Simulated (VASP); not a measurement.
# PaSb (Pm-3m) in VASP: notebook

PaSb is run at these levels: PBE; tasks: single point.

All numbers are computed with VASP 6.6.1; they aren't measurements. Logs are shortened: lines on timing, memory, paths and dates and some standing lists are left out, and cuts for length are marked.

**1. The cell of the first run**

It takes space group Pm-3m (No. 221, cubic). Conventional cell: a = 3.717 Å, b = 3.717 Å, c = 3.717 Å, α = 90.00°, β = 90.00°, γ = 90.00°. Pa (site symmetry m-3m) has 8 Sb at 3.22 Å and 6 Pa at 3.72 Å within 4.2 Å. Within 4.2 Å of Sb (site symmetry m-3m) lie 8 Pa at 3.22 Å and 6 Sb at 3.72 Å.

**2. Single point, PBE, collinear spin**

INCAR reads:

```
PREC = Accurate
ENCUT = 520
EDIFF = 1E-6
ISMEAR = 0
SIGMA = 0.05
LREAL = False
LASPH = True
NELM = 150
ALGO = Normal
ISIF = 2
LWAVE = False
LCHARG = True
ISPIN = 2
MAGMOM = 0.05 0
LORBIT = 11
LMAXMIX = 6
GGA = PE
LELF = True
LVHAR = True
NBANDS = 20
```

KPOINTS reads:

```
Automatic mesh
0
Gamma
  10 10 10
```

POSCAR reads:

```
PaSb
1.0
    3.7172142772      0.0000000000      0.0000000000
    0.0000000000      3.7172142772      0.0000000000
    0.0000000000      0.0000000000      3.7172142772
Pa Sb
1 1
Direct
    0.0000000000      0.0000000000      0.0000000000
    0.5000000000      0.5000000000      0.5000000000
```

Potentials or basis: VASP PAW PBE potentials, release 64 (Pa, Sb).

Command:

```sh
> cat potpaw_PBE.64/Pa/POTCAR potpaw_PBE.64/Sb/POTCAR > POTCAR
> mpirun -np 1 vasp_std > vasp.out
```

OUTCAR:

```text
PREC = Accurate
   ENCUT = 520
   EDIFF = 1E-6
   ISMEAR = 0
   LREAL = False
   LASPH = True
   NELM = 150
   ISIF = 2
   ISPIN = 2
   LORBIT = 11
   GGA = PE

 ion  position               nearest neighbor table
   1  0.000  0.000  0.000-   2 3.22   2 3.22   2 3.22   2 3.22   2 3.22   2 3.22   2 3.22   2 3.22

   2  0.500  0.500  0.500-   1 3.22   1 3.22   1 3.22   1 3.22   1 3.22   1 3.22   1 3.22   1 3.22

  LATTYP: Found a simple cubic cell.
 ALAT       =     3.7172142772

  Lattice vectors:

 A1 = (   3.7172142772,   0.0000000000,   0.0000000000)
 A2 = (   0.0000000000,   3.7172142772,   0.0000000000)
 A3 = (   0.0000000000,   0.0000000000,   3.7172142772)

Analysis of symmetry for initial positions (statically):
=====================================================================
 Subroutine PRICEL returns:
 Original cell was already a primitive cell.

 Routine SETGRP: Setting up the symmetry group for a
 simple cubic supercell.

 Subroutine GETGRP returns: Found 48 space group operations
 (whereof 48 operations were pure point group operations)
 out of a pool of 48 trial point group operations.

The static configuration has the point symmetry O_h .

Analysis of symmetry for dynamics (positions and initial velocities):
=====================================================================
 Subroutine PRICEL returns:
 Original cell was already a primitive cell.

 Routine SETGRP: Setting up the symmetry group for a
 simple cubic supercell.

 Subroutine GETGRP returns: Found 48 space group operations
 (whereof 48 operations were pure point group operations)
 out of a pool of 48 trial point group operations.

The dynamic configuration has the point symmetry O_h .

Analysis of structural, dynamic, and magnetic symmetry:
=====================================================================
 Subroutine PRICEL returns:
 Original cell was already a primitive cell.

 Routine SETGRP: Setting up the symmetry group for a
 simple cubic supercell.

 Subroutine GETGRP returns: Found 48 space group operations
 (whereof 48 operations were pure point group operations)
 out of a pool of 48 trial point group operations.

The overall configuration has the point symmetry O_h .

 Subroutine INISYM returns: Found 48 space group operations
 (whereof 48 operations are pure point group operations),
 and found     1 'primitive' translations

----------------------------------------------------------------------------------------

                                     Primitive cell

  volume of cell :      51.3633

  direct lattice vectors                    reciprocal lattice vectors
     3.717214277  0.000000000  0.000000000     0.269018659  0.000000000  0.000000000
     0.000000000  3.717214277  0.000000000     0.000000000  0.269018659  0.000000000
     0.000000000  0.000000000  3.717214277     0.000000000  0.000000000  0.269018659

  length of vectors
     3.717214277  3.717214277  3.717214277     0.269018659  0.269018659  0.269018659

  position of ions in fractional coordinates (direct lattice)
     0.000000000  0.000000000  0.000000000
     0.500000000  0.500000000  0.500000000

  ion indices of the primitive-cell ions
   primitive index   ion index
                 1           1
                 2           2

----------------------------------------------------------------------------------------

 KPOINTS: Automatic mesh

Automatic generation of k-mesh.
 Grid dimensions read from file:
 generate k-points for:   10   10   10

 Generating k-lattice:

  Cartesian coordinates                     Fractional coordinates (reciprocal lattice)
     0.026901866  0.000000000  0.000000000     0.100000000  0.000000000  0.000000000
     0.000000000  0.026901866  0.000000000     0.000000000  0.100000000  0.000000000
     0.000000000  0.000000000  0.026901866     0.000000000  0.000000000  0.100000000

  Length of vectors
     0.026901866  0.026901866  0.026901866

  Shift w.r.t. Gamma in fractional coordinates (k-lattice)
     0.000000000  0.000000000  0.000000000

 Subroutine IBZKPT returns following result:
 ===========================================

 Found     56 irreducible k-points:

 Following reciprocal coordinates:
            Coordinates               Weight
  0.000000  0.000000  0.000000      1.000000
  0.100000  0.000000  0.000000      6.000000
  0.200000  0.000000  0.000000      6.000000
  0.300000  0.000000  0.000000      6.000000
  0.400000  0.000000  0.000000      6.000000
  0.500000  0.000000  0.000000      3.000000
[... 16 lines left out ...]
  0.200000  0.100000  0.100000     24.000000
  0.300000  0.100000  0.100000     24.000000
 [... further k-points ...]
   k-points           NKPTS =     56   k-points in BZ     NKDIM =     56   number of bands    NBANDS=     20
   number of dos      NEDOS =    301   number of ions     NIONS =      2
   total plane-waves  NPLWV =  21952
   dimension x,y,z NGX =    28 NGY =   28 NGZ =   28
   dimension x,y,z NGXF=    56 NGYF=   56 NGZF=   56
   ions per type =               1   1
   NGX,Y,Z   is equivalent  to a cutoff of  12.52, 12.52, 12.52 a.u.
   NGXF,Y,Z  is equivalent  to a cutoff of  25.05, 25.05, 25.05 a.u.
 SYSTEM =  unknown system
   PREC   = accura    normal or accurate (medium, high low for compatibility)
   ISTART =      0    job   : 0-new  1-cont  2-samecut
   ICHARG =      2    charge: 1-file 2-atom 10-const
   ISPIN  =      2    spin polarized calculation?
   LNONCOLLINEAR =      F non collinear calculations
   LSORBIT =      F    spin-orbit coupling
   LASPH  =      T    aspherical Exc in radial PAW
   ENCUT  =  520.0 eV  38.22 Ry    6.18 a.u.   6.91  6.91  6.91*2*pi/ulx,y,z
   NELM   =    150;   NELMIN=  2; NELMDL= -5     # of ELM steps
   EDIFF  = 0.1E-05   stopping-criterion for ELM
   LREAL  =      F    real-space projection
   EDIFFG = 0.1E-04   stopping-criterion for IOM
   NSW    =      0    number of steps for IOM
   IBRION =     -1    ionic relax: 0-MD 1-quasi-New 2-CG
   NFREE  =      0    steps in history (QN), initial steepest desc. (CG)
   ISIF   =      2    stress and relaxation
   ISYM   =      2    0-nonsym 1-usesym 2-fastsym
   POTIM  = 0.5000    time-step for ionic-motion
   TEBEG  =    0.0;   TEEND  =   0.0 temperature during run
   PSTRESS=    0.0 pullay stress
   NELECT =      18.0000    total number of electrons
   NUPDOWN=      -1.0000    fix difference up-down
   EMIN   =  10.00;   EMAX   =-10.00  energy-range for DOS
[... 5 lines left out ...]
     AMIX     =   0.40;   BMIX     =  1.00
     AMIX_MAG =   1.60;   BMIX_MAG =  1.00
  volume/ion in A,a.u.               =      25.68       173.31
  Fermi-wavevector in a.u.,A,eV,Ry     =   1.154201  2.181123 18.125405  1.332180
  Thomas-Fermi vector in A             =   2.290839
   LORBIT       =     11    0 simple, 1 ext, 2 COOP (PROOUT), +10 PAW based schemes
   GGA     = PE    functional components
   LHFCALC =     F    Hartree Fock is set to
   AEXX    =    0.0000 exact exchange contribution
   IVDW    =     0    specifies the selected vdW correction
   LEPSILON=     F    determine dielectric tensor
   LRPA    =     F    only Hartree local field effects (RPA)
 spin polarized calculation
 Gauss-broadening in eV      SIGMA  =   0.05
  energy-cutoff  :      520.00
  volume of cell :       51.36
 maximum number of plane-waves:      1406
 NGX is ok and might be reduce to    28
   NGX = 13   NGY = 13   NGZ = 13

 number of electron      18.0000001 magnetization      -0.0004562

 number of electron      18.0000001 magnetization       0.0000680

 Free energy of the ion-electron system (eV)
  ---------------------------------------------------
  ext. energy  EPLUGINS =         0.00000000
  ---------------------------------------------------
  free energy    TOTEN  =       -14.45369081 eV

  energy without entropy =      -14.45085647  energy(sigma->0) =      -14.45227364

 E-fermi :  10.8811     XC(G=0): -11.2523

 val. band max:       10.8731956935   @ k =   0.5000   0.2000   0.2000
 cond. band min:      10.8958982369   @ k =   0.3000   0.1000   0.0000
 fundamental gap:      0.0227025434
 Fermi energy:        10.8811320246

 spin component 1

 k-point     1 :       0.0000    0.0000    0.0000
  band No.  band energies     occupation
      1     -31.5138      1.00000
      2      -7.6044      1.00000
      3      -7.6044      1.00000
      4      -7.6044      1.00000
      5      -0.1535      1.00000
      6       9.2123      1.00000
[... 12 lines left out ...]
     19      14.8816      0.00000
     20      14.8819      0.00000

 k-point     2 :       0.1000    0.0000    0.0000
  band No.  band energies     occupation
      1     -31.5104      1.00000
      2      -7.7088      1.00000
      3      -7.5940      1.00000
      4      -7.5940      1.00000
      5       0.0202      1.00000
      6       9.0248      1.00000
[... 12 lines left out ...]
     19      15.4355      0.00000
     20      15.4361      0.00000

 k-point     3 :       0.2000    0.0000    0.0000
  band No.  band energies     occupation
      1     -31.5014      1.00000
      2      -7.9663      1.00000
      3      -7.5666      1.00000
      4      -7.5666      1.00000
      5       0.4928      1.00000
      6       8.0810      1.00000
[... 12 lines left out ...]
     19      16.3309      0.00000
     20      16.3309      0.00000

 k-point     4 :       0.3000    0.0000    0.0000
  band No.  band energies     occupation
      1     -31.4903      1.00000
      2      -8.2586      1.00000
      3      -7.5324      1.00000
      4      -7.5324      1.00000
      5       1.1541      1.00000
      6       6.8239      1.00000
[... 429 lines left out ...]
 k-point    23 :       0.2000    0.1000    0.1000
  band No.  band energies     occupation
      1     -31.4946      1.00000
      2      -7.9412      1.00000
      3      -7.6649      1.00000
      4      -7.6388      1.00000
      5       0.7465      1.00000
      6       8.1145      1.00000
[... 12 lines left out ...]
     19      15.9025      0.00000
     20      16.3364      0.00000

 k-point    24 :       0.3000    0.1000    0.1000
  band No.  band energies     occupation
      1     -31.4836      1.00000
      2      -8.2241      1.00000
      3      -7.6279      1.00000
      4      -7.6028      1.00000
      5       1.3033      1.00000
      6       6.9617      1.00000
[... 12 lines left out ...]
     19      16.3507      0.00000
     20      17.3098      0.00000

 [... further k-points ...]

 spin component 2

 k-point     1 :       0.0000    0.0000    0.0000
  band No.  band energies     occupation
      1     -31.5138      1.00000
      2      -7.6044      1.00000
      3      -7.6044      1.00000
      4      -7.6044      1.00000
      5      -0.1535      1.00000
      6       9.2123      1.00000
[... 12 lines left out ...]
     19      14.8816      0.00000
     20      14.8817      0.00000

 k-point     2 :       0.1000    0.0000    0.0000
  band No.  band energies     occupation
      1     -31.5104      1.00000
      2      -7.7088      1.00000
      3      -7.5940      1.00000
      4      -7.5940      1.00000
      5       0.0202      1.00000
      6       9.0248      1.00000
[... 12 lines left out ...]
     19      15.4355      0.00000
     20      15.4355      0.00000

 k-point     3 :       0.2000    0.0000    0.0000
  band No.  band energies     occupation
      1     -31.5014      1.00000
      2      -7.9663      1.00000
      3      -7.5666      1.00000
      4      -7.5666      1.00000
      5       0.4928      1.00000
      6       8.0810      1.00000
[... 12 lines left out ...]
     19      16.3309      0.00000
     20      16.3309      0.00000

 k-point     4 :       0.3000    0.0000    0.0000
  band No.  band energies     occupation
      1     -31.4903      1.00000
      2      -8.2586      1.00000
      3      -7.5323      1.00000
      4      -7.5323      1.00000
      5       1.1541      1.00000
      6       6.8239      1.00000
[... 429 lines left out ...]
 k-point    23 :       0.2000    0.1000    0.1000
  band No.  band energies     occupation
      1     -31.4947      1.00000
      2      -7.9411      1.00000
      3      -7.6649      1.00000
      4      -7.6388      1.00000
      5       0.7465      1.00000
      6       8.1145      1.00000
[... 12 lines left out ...]
     19      15.9024      0.00000
     20      16.3364      0.00000

 k-point    24 :       0.3000    0.1000    0.1000
  band No.  band energies     occupation
      1     -31.4836      1.00000
      2      -8.2241      1.00000
      3      -7.6279      1.00000
      4      -7.6027      1.00000
      5       1.3033      1.00000
      6       6.9617      1.00000
[... 12 lines left out ...]
     19      16.3507      0.00000
     20      17.3098      0.00000

 [... further k-points ...]

------------------------ aborting loop because EDIFF is reached ----------------------------------------

  FORCE on cell =-STRESS in cart. coord.  units (eV):
  Direction    XX          YY          ZZ          XY          YZ          ZX
  --------------------------------------------------------------------------------------
  -------------------------------------------------------------------------------------
  Total       -0.0434170     -0.0434170     -0.0434170     -0.0000000     -0.0000000      0.0000000
  in kB       -1.3543092     -1.3543092     -1.3543092     -0.0000000     -0.0000000      0.0000000
  external PRESSURE =      -1.3543092 kB  Pullay stress =       0.0000000 kB

 VOLUME and BASIS-vectors are now :
 -----------------------------------------------------------------------------
  energy-cutoff  :      520.00
  volume of cell :       51.36
      direct lattice vectors                 reciprocal lattice vectors
     3.717214277  0.000000000  0.000000000     0.269018659  0.000000000  0.000000000
     0.000000000  3.717214277  0.000000000     0.000000000  0.269018659  0.000000000
     0.000000000  0.000000000  3.717214277     0.000000000  0.000000000  0.269018659

 POSITION                                       TOTAL-FORCE (eV/Angst)
 -----------------------------------------------------------------------------------
      0.00000      0.00000      0.00000         0.000000      0.000000      0.000000
      1.85861      1.85861      1.85861         0.000000      0.000000      0.000000
 -----------------------------------------------------------------------------------
    total drift:                               -0.000000      0.000000     -0.000000

  FREE ENERGIE OF THE ION-ELECTRON SYSTEM (eV)
  ---------------------------------------------------
  free  energy   TOTEN  =       -14.4536908064 eV

  energy  without entropy=      -14.4508564693  energy(sigma->0) =      -14.45227364

 total charge

# of ion       s       p       d       f       tot
--------------------------------------------------
    1        2.165   5.846   1.366   1.199  10.577
    2        1.113   1.384   0.041   0.000   2.538
--------------------------------------------------
tot          3.278   7.230   1.407   1.199  13.115

 magnetization (x)

# of ion       s       p       d       f       tot
--------------------------------------------------
    1       -0.000   0.000  -0.000  -0.000  -0.000
    2        0.000   0.000  -0.000   0.000   0.000
--------------------------------------------------
tot         -0.000   0.000  -0.000  -0.000  -0.000
```

Run time: 53 s. Hardware: 1 thread of AMD EPYC 9R45 (Zen 5), shared host; peak memory 0.22 GiB.

What came out:

| Property | Result |
| --- | --- |
| Free energy | -14.4537 eV |
| Pressure | -0.1 GPa |
| Band gap on the k mesh | zero (filled and empty bands overlap) |
| Net moment | 0.00 μB per cell |
| Valence electrons inside the program's atomic spheres | Pa 10.58; Sb 2.54 |

Levels at points of the mesh, in eV from the Fermi level:
Spin up:
```csv
k point,band 5,band 6,band 7,band 8,band 9,band 10,band 11,band 12,band 13,band 14
"(0.00, 0.00, 0.00)",-11.03,-1.67,-1.67,-0.59,-0.59,-0.59,0.44,0.44,0.44,0.75
"(0.50, 0.00, 0.00)",-8.68,-5.65,-1.33,-1.33,-0.80,-0.20,0.31,0.53,0.53,0.61
"(0.50, 0.50, 0.00)",-9.34,-2.62,-2.62,-1.36,-0.68,0.41,0.41,1.08,1.08,1.08
"(0.50, 0.50, 0.50)",-7.83,-4.80,-4.80,-4.80,0.52,0.52,0.52,0.99,0.99,0.99
```
Spin down:
```csv
k point,band 5,band 6,band 7,band 8,band 9,band 10,band 11,band 12,band 13,band 14
"(0.00, 0.00, 0.00)",-11.03,-1.67,-1.67,-0.59,-0.59,-0.59,0.44,0.44,0.44,0.75
"(0.50, 0.00, 0.00)",-8.68,-5.65,-1.33,-1.33,-0.80,-0.20,0.31,0.53,0.53,0.61
"(0.50, 0.50, 0.00)",-9.34,-2.62,-2.62,-1.36,-0.68,0.41,0.41,1.08,1.08,1.08
"(0.50, 0.50, 0.50)",-7.83,-4.80,-4.80,-4.80,0.52,0.52,0.52,0.99,0.99,0.99
```

Caveat: spin-orbit coupling is left out, which moves the levels of the heavy elements.

**3. Single point, PBE, collinear spin**

This run uses another cell than the first one, of 28.90 Å³/atom.

INCAR reads:

```
SYSTEM = PaSb
ALGO = Normal
EDIFF = 1E-7
ENCUT = 520
GGA = PE
ISIF = 2
ISMEAR = 0
ISPIN = 2
LASPH = .True.
LCHARG = .False.
LMAXMIX = 6
LORBIT = 11
LREAL = .False.
LWAVE = .False.
MAGMOM = 2 0
NBANDS = 20
NELM = 150
PREC = Accurate
SIGMA = 0.05
```

KPOINTS reads:

```
k-points
0
Gamma
  10 10 10
  0 0 0
```

POSCAR reads:

```
PaSb
1.0
    3.8665384008      0.0000000000      0.0000000000
    0.0000000000      3.8665384008      0.0000000000
    0.0000000000      0.0000000000      3.8665384008
Pa Sb
1 1
Direct
    0.0000000000      0.0000000000      0.0000000000
    0.5000000000      0.5000000000      0.5000000000
```

Potentials or basis: VASP PAW PBE potentials, release 64 (Pa, Sb).

Command:

```sh
> cat potpaw_PBE.64/Pa/POTCAR potpaw_PBE.64/Sb/POTCAR > POTCAR
> mpirun -np 1 vasp_std > vasp.out
```

It took 87 s on 1 thread of AMD EPYC 9R45 (Zen 5), shared host; peak memory 0.25 GiB.

It converged, with:

- Free energy: -14.2805 eV
- Pressure: -6.9 GPa
- Net moment: 1.57 μB per cell
- Site moments: Pa +1.22; Sb -0.06 μB
- Valence electrons inside the program's atomic spheres: Pa 10.41; Sb 2.48

Levels at points of the mesh, in eV from the Fermi level:
Spin up:
| k point | band 6 | band 7 | band 8 | band 9 | band 10 | band 11 | band 12 | band 13 | band 14 | band 15 |
| --- | --- | --- | --- | --- | --- | --- | --- | --- | --- | --- |
| (0.00, 0.00, 0.00) | -1.79 | -1.79 | -0.75 | -0.75 | -0.75 | 0.34 | 0.34 | 0.34 | 0.51 | 2.15 |
| (0.50, 0.00, 0.00) | -5.44 | -1.29 | -1.29 | -1.08 | -0.17 | 0.01 | 0.33 | 0.33 | 0.39 | 0.80 |
| (0.50, 0.50, 0.00) | -2.62 | -2.62 | -1.71 | -0.69 | 0.09 | 0.09 | 0.75 | 0.83 | 0.83 | 0.87 |
| (0.50, 0.50, 0.50) | -4.36 | -4.36 | -4.36 | 0.19 | 0.19 | 0.19 | 0.79 | 0.79 | 0.79 | 0.86 |
Spin down:
| k point | band 6 | band 7 | band 8 | band 9 | band 10 | band 11 |
| --- | --- | --- | --- | --- | --- | --- |
| (0.00, 0.00, 0.00) | -0.88 | -0.88 | -0.38 | -0.38 | -0.38 | 0.80 |
| (0.50, 0.00, 0.00) | -5.07 | -1.15 | -1.15 | 0.00 | 0.25 | 0.86 |
| (0.50, 0.50, 0.00) | -2.51 | -2.51 | -0.80 | -0.40 | 0.93 | 0.93 |
| (0.50, 0.50, 0.50) | -4.22 | -4.22 | -4.22 | 1.04 | 1.04 | 1.04 |

Caveat: the cell stands under tension; spin-orbit coupling is left out, which moves the levels of the heavy elements.

The gap in the log of VASP goes by the Fermi energy; the results here count the filled bands.